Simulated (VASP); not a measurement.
# SnS (Pnma) in VASP: electric field gradients with LDA

Aim: the electric field gradients of SnS with LDA.

Program: VASP 6.6.1. These are calculated values, not measurements. Logs are shortened: lines on timing, memory, paths and dates and some standing lists are left out, and cuts for length are marked.

**1. The cell of the first run**

Symmetry: Pnma, No. 62, orthorhombic system. Conventional cell: a = 11.320 Å, b = 4.050 Å, c = 4.242 Å, α = 90.00°, β = 90.00°, γ = 90.00°. Sn (site symmetry m) has 6 S at 2.64 to 3.42 Å and 2 Sn at 3.52 Å within 3.6 Å. S (site symmetry m) has 6 Sn at 2.64 to 3.42 Å within 3.5 Å.

**2. Electric field gradients, LDA**

File INCAR:

```
SYSTEM = SnS
ALGO = Normal ; EDIFF = 1E-8
ENCUT = 400 ; GGA_COMPAT = .FALSE.
ISIF = 2 ; ISMEAR = -1
LASPH = .TRUE. ; LCHARG = .FALSE.
LEFG = .TRUE. ; LREAL = .FALSE.
LWAVE = .FALSE. ; NBANDS = 50
NELM = 120 ; PREC = Accurate
SIGMA = 0.02
```

File KPOINTS:

```
k-points
0
G
  4 11 10
  0 0 0
```

File POSCAR:

```
SnS
1.0
   11.3200000000      0.0000000000      0.0000000000
    0.0000000000      4.0500000000      0.0000000000
    0.0000000000      0.0000000000      4.2420000000
Sn S
4 4
Direct
    0.1203544246      0.2500000000      0.1079622665
    0.3796455754      0.7500000000      0.6079622665
    0.6203544246      0.2500000000      0.3920377335
    0.8796455754      0.7500000000      0.8920377335
    0.8516662376      0.2500000000      0.4769495690
    0.6483337624      0.7500000000      0.9769495690
    0.3516662376      0.2500000000      0.0230504310
    0.1483337624      0.7500000000      0.5230504310
```

Potentials or basis: VASP PAW LDA potentials, release 64 (Sn_d, S).

Command:

```
cat potpaw_LDA.64/Sn_d/POTCAR potpaw_LDA.64/S/POTCAR > POTCAR
mpirun -np 1 vasp_std > vasp.out
```

OUTCAR:

```text
SYSTEM = SnS
   EDIFF = 1E-8
   ENCUT = 400
   ISIF = 2
   ISMEAR = -1
   LASPH = .TRUE.
   LREAL = .FALSE.
   NELM = 120
   PREC = Accurate

 ion  position               nearest neighbor table
   1  0.120  0.250  0.108-   7 2.64   8 2.70   8 2.70   8 3.22   8 3.22   4 3.52   4 3.52
   2  0.380  0.750  0.608-   8 2.64   7 2.70   7 2.70   7 3.22   7 3.22   3 3.52   3 3.52
   3  0.620  0.250  0.392-   5 2.64   6 2.70   6 2.70   6 3.22   6 3.22   2 3.52   2 3.52
   4  0.880  0.750  0.892-   6 2.64   5 2.70   5 2.70   5 3.22   5 3.22   1 3.52   1 3.52
   5  0.852  0.250  0.477-   3 2.64   4 2.70   4 2.70   4 3.22   4 3.22
   6  0.648  0.750  0.977-   4 2.64   3 2.70   3 2.70   3 3.22   3 3.22
   7  0.352  0.250  0.023-   1 2.64   2 2.70   2 2.70   2 3.22   2 3.22
   8  0.148  0.750  0.523-   2 2.64   1 2.70   1 2.70   1 3.22   1 3.22

  LATTYP: Found a simple orthorhombic cell.
 ALAT       =     4.0500000000
 B/A-ratio  =     1.0474074074
 C/A-ratio  =     2.7950617284

  Lattice vectors:

 A1 = (   0.0000000000,   4.0500000000,   0.0000000000)
 A2 = (   0.0000000000,   0.0000000000,   4.2420000000)
 A3 = (  11.3200000000,   0.0000000000,   0.0000000000)

Analysis of symmetry for initial positions (statically):
=====================================================================
 Subroutine PRICEL returns:
 Original cell was already a primitive cell.

 Routine SETGRP: Setting up the symmetry group for a
 simple orthorhombic supercell.

 Subroutine GETGRP returns: Found  8 space group operations
 (whereof  2 operations were pure point group operations)
 out of a pool of  8 trial point group operations.

The static configuration has the point symmetry S_2 .
 The point group associated with its full space group is D_2h.

Analysis of symmetry for dynamics (positions and initial velocities):
=====================================================================
 Subroutine PRICEL returns:
 Original cell was already a primitive cell.

 Routine SETGRP: Setting up the symmetry group for a
 simple orthorhombic supercell.

 Subroutine GETGRP returns: Found  8 space group operations
 (whereof  2 operations were pure point group operations)
 out of a pool of  8 trial point group operations.

The dynamic configuration has the point symmetry S_2 .
 The point group associated with its full space group is D_2h.

 Subroutine INISYM returns: Found  8 space group operations
 (whereof  2 operations are pure point group operations),
 and found     1 'primitive' translations

----------------------------------------------------------------------------------------

                                     Primitive cell

  volume of cell :     194.4787

  direct lattice vectors                    reciprocal lattice vectors
    11.320000000  0.000000000  0.000000000     0.088339223  0.000000000  0.000000000
     0.000000000  4.050000000  0.000000000     0.000000000  0.246913580  0.000000000
     0.000000000  0.000000000  4.242000000     0.000000000  0.000000000  0.235737860

  length of vectors
    11.320000000  4.050000000  4.242000000     0.088339223  0.246913580  0.235737860

  position of ions in fractional coordinates (direct lattice)
     0.120354425  0.250000000  0.107962267
     0.379645575  0.750000000  0.607962267
     0.620354425  0.250000000  0.392037733
     0.879645575  0.750000000  0.892037733
     0.851666238  0.250000000  0.476949569
     0.648333762  0.750000000  0.976949569
     0.351666238  0.250000000  0.023050431
     0.148333762  0.750000000  0.523050431

  ion indices of the primitive-cell ions
   primitive index   ion index
                 1           1
                 2           2
                 3           3
                 4           4
                 5           5
                 6           6
                 7           7
[... 75 lines left out ...]
   EDIFFG = 0.1E-06   stopping-criterion for IOM
   NSW    =      0    number of steps for IOM
   IBRION =     -1    ionic relax: 0-MD 1-quasi-New 2-CG
   NFREE  =      0    steps in history (QN), initial steepest desc. (CG)
   ISIF   =      2    stress and relaxation
   ISYM   =      2    0-nonsym 1-usesym 2-fastsym
   POTIM  = 0.5000    time-step for ionic-motion
   TEBEG  =    0.0;   TEEND  =   0.0 temperature during run
   PSTRESS=    0.0 pullay stress
   NELECT =      80.0000    total number of electrons
   NUPDOWN=      -1.0000    fix difference up-down
   EMIN   =  10.00;   EMAX   =-10.00  energy-range for DOS
   EFERMI =   0.00;   METHOD = LEGACY
   ISMEAR =    -1;   SIGMA  =   0.02  broadening in eV -4-tet -1-fermi 0-gaus
   EFERMI_NEDOS =   21; number of points for ismear=-14 and -15
   IALGO  =     38    algorithm
   IMIX   =      4    mixing-type and parameters
     AMIX     =   0.40;   BMIX     =  1.00
     AMIX_MAG =   1.60;   BMIX_MAG =  1.00
  volume/ion in A,a.u.               =      24.31       164.05
  Fermi-wavevector in a.u.,A,eV,Ry     =   1.217533  2.300804 20.169099  1.482387
  Thomas-Fermi vector in A             =   2.352850
   LORBIT       =      0    0 simple, 1 ext, 2 COOP (PROOUT), +10 PAW based schemes
   GGA     = CA    functional components
   LHFCALC =     F    Hartree Fock is set to
   AEXX    =    0.0000 exact exchange contribution
   IVDW    =     0    specifies the selected vdW correction
   LEPSILON=     F    determine dielectric tensor
   LRPA    =     F    only Hartree local field effects (RPA)
 non-spin polarized calculation
  energy-cutoff  :      400.00
  volume of cell :      194.48
 maximum number of plane-waves:      3556
 NGX is ok and might be reduce to    80

 number of electron      80.0000021 magnetization

 Free energy of the ion-electron system (eV)
  ---------------------------------------------------
  ext. energy  EPLUGINS =         0.00000000
  ---------------------------------------------------
  free energy    TOTEN  =       -40.37379359 eV

  energy without entropy =      -40.37379359  energy(sigma->0) =      -40.37379359

 E-fermi :   6.2441     XC(G=0): -10.1436

 val. band max:        5.8148789067   @ k =   0.0000   0.0000   0.4000
 cond. band min:       6.6049401293   @ k =   0.0000   0.0000   0.0000
 fundamental gap:      0.7900612226
 Fermi energy:         6.2440576187

 k-point     1 :       0.0000    0.0000    0.0000
  band No.  band energies     occupation
      1     -15.2758      2.00000
      2     -15.2600      2.00000
      3     -15.2560      2.00000
      4     -15.2519      2.00000
      5     -15.2493      2.00000
      6     -15.2438      2.00000
[... 1261 lines left out ...]
     49      10.9486      0.00000
     50      10.9785      0.00000

 [... further k-points ...]

------------------------ aborting loop because EDIFF is reached ----------------------------------------

  FORCE on cell =-STRESS in cart. coord.  units (eV):
  Direction    XX          YY          ZZ          XY          YZ          ZX
  --------------------------------------------------------------------------------------
  -------------------------------------------------------------------------------------
  Total       -4.1353495     -4.3153382     -3.4708861      0.0000000      0.0000000      0.0000000
  in kB      -34.0683175    -35.5511216    -28.5942580      0.0000000      0.0000000      0.0000000
  external PRESSURE =     -32.7378991 kB  Pullay stress =       0.0000000 kB

 VOLUME and BASIS-vectors are now :
 -----------------------------------------------------------------------------
  energy-cutoff  :      400.00
  volume of cell :      194.48
      direct lattice vectors                 reciprocal lattice vectors
    11.320000000  0.000000000  0.000000000     0.088339223  0.000000000  0.000000000
     0.000000000  4.050000000  0.000000000     0.000000000  0.246913580  0.000000000
     0.000000000  0.000000000  4.242000000     0.000000000  0.000000000  0.235737860

 POSITION                                       TOTAL-FORCE (eV/Angst)
 -----------------------------------------------------------------------------------
      1.36241      1.01250      0.45798         0.152383      0.000000      0.094050
      4.29759      3.03750      2.57898        -0.152383     -0.000000      0.094050
      7.02241      1.01250      1.66302         0.152383      0.000000     -0.094050
      9.95759      3.03750      3.78402        -0.152383     -0.000000     -0.094050
      9.64086      1.01250      2.02322        -0.089051      0.000000      0.079148
      7.33914      3.03750      4.14422         0.089051     -0.000000      0.079148
      3.98086      1.01250      0.09778        -0.089051      0.000000     -0.079148
      1.67914      3.03750      2.21878         0.089051     -0.000000     -0.079148
 -----------------------------------------------------------------------------------
    total drift:                                0.000000     -0.000000     -0.000000

  FREE ENERGIE OF THE ION-ELECTRON SYSTEM (eV)
  ---------------------------------------------------
  free  energy   TOTEN  =       -40.3737935862 eV

  energy  without entropy=      -40.3737935861  energy(sigma->0) =      -40.37379359

 Electric field gradients (V/A^2)
---------------------------------------------------------------------
 ion       V_xx      V_yy      V_zz      V_xy      V_xz      V_yz
---------------------------------------------------------------------
   1     -68.070    35.594    32.476    -0.000   -69.042     0.000
   2     -68.070    35.594    32.476     0.000    69.042    -0.000
   3     -68.070    35.594    32.476    -0.000    69.042    -0.000
   4     -68.070    35.594    32.476    -0.000   -69.042    -0.000
   5      -9.965    15.708    -5.743    -0.000    20.330    -0.000
   6      -9.965    15.708    -5.743     0.000   -20.330    -0.000
   7      -9.965    15.708    -5.743    -0.000   -20.330     0.000
   8      -9.965    15.708    -5.743    -0.000    20.330    -0.000
---------------------------------------------------------------------

 Electric field gradients after diagonalization (V/A^2)
 (convention: |V_zz| > |V_xx| > |V_yy|)
----------------------------------------------------------------------
 ion       V_xx      V_yy      V_zz     asymmetry (V_yy - V_xx)/ V_zz
----------------------------------------------------------------------
   1      67.609    35.594  -103.203       0.310
   2      67.609    35.594  -103.203       0.310
   3      67.609    35.594  -103.203       0.310
   4      67.609    35.594  -103.203       0.310
   5      15.708    12.585   -28.293       0.110
   6      15.708    12.585   -28.293       0.110
   7      15.708    12.585   -28.293       0.110
   8      15.708    12.585   -28.293       0.110
----------------------------------------------------------------------

           NMR quadrupolar parameters

 Cq : quadrupolar parameter    Cq=e*Q*V_zz/h
 eta: asymmetry parameters     (V_yy - V_xx)/ V_zz
 Q  : nuclear electric quadrupole moment in mb (millibarn)
----------------------------------------------------------------------
 ion       Cq(MHz)       eta       Q (mb)
----------------------------------------------------------------------
   1      -0.250       0.310       1.000
   2      -0.250       0.310       1.000
   3      -0.250       0.310       1.000
   4      -0.250       0.310       1.000
   5      -0.068       0.110       1.000
   6      -0.068       0.110       1.000
   7      -0.068       0.110       1.000
   8      -0.068       0.110       1.000
----------------------------------------------------------------------
```

Run time: 15 min. Hardware: 1 thread of AMD EPYC 9755, shared host; peak memory 0.5 GiB.

What came out:

```yaml
Free_energy: -40.3738 eV
Pressure: -3.3 GPa
Largest_force: 0.179 eV/Å
Band_gap_on_the_k_mesh: 0.79 eV (least direct gap 1.08 eV)
Largest_electric_field_gradient_by_atom: Sn -103.2; S -28.3 V/Å²
```

Forces in eV/Å, atoms in the order of the input:
```
Sn   0.152  0.000  0.094
Sn  -0.152  0.000  0.094
Sn   0.152  0.000 -0.094
Sn  -0.152  0.000 -0.094
S   -0.089  0.000  0.079
S    0.089  0.000  0.079
S   -0.089  0.000 -0.079
S    0.089  0.000 -0.079
```

Levels at points of the mesh, in eV from the valence-band top:
| k point | band 38 | band 39 | band 40 | band 41 | band 42 | band 43 |
| --- | --- | --- | --- | --- | --- | --- |
| (0.00, 0.00, 0.00) | -1.28 | -0.58 | -0.53 | 0.79 | 3.11 | 3.13 |
| (0.50, 0.00, 0.00) | -2.05 | -0.52 | -0.52 | 2.64 | 2.64 | 2.87 |
| (0.00, 0.00, 0.50) | -0.83 | -0.11 | -0.11 | 1.44 | 1.44 | 1.85 |
| (0.50, 0.00, 0.50) | -0.62 | -0.04 | -0.04 | 1.37 | 1.37 | 1.79 |

Electric field gradients, principal values (V/Å²):
| atom | least | middle | greatest (by size) |
| --- | --- | --- | --- |
| 1 Sn | 35.594 | 67.609 | -103.203 |
| 2 Sn | 35.594 | 67.609 | -103.203 |
| 3 Sn | 35.594 | 67.609 | -103.203 |
| 4 Sn | 35.594 | 67.609 | -103.203 |
| 5 S | 12.585 | 15.708 | -28.293 |
| 6 S | 12.585 | 15.708 | -28.293 |
| 7 S | 12.585 | 15.708 | -28.293 |
| 8 S | 12.585 | 15.708 | -28.293 |

Caveat: the cell stands under tension; semilocal functionals underestimate gaps, and a narrow one can read as zero; without QUAD_EFG the Cq values of the log hold for a quadrupole moment of 1 mb, not for the nuclei; spin-orbit coupling is left out, which moves the levels of the heavy elements.
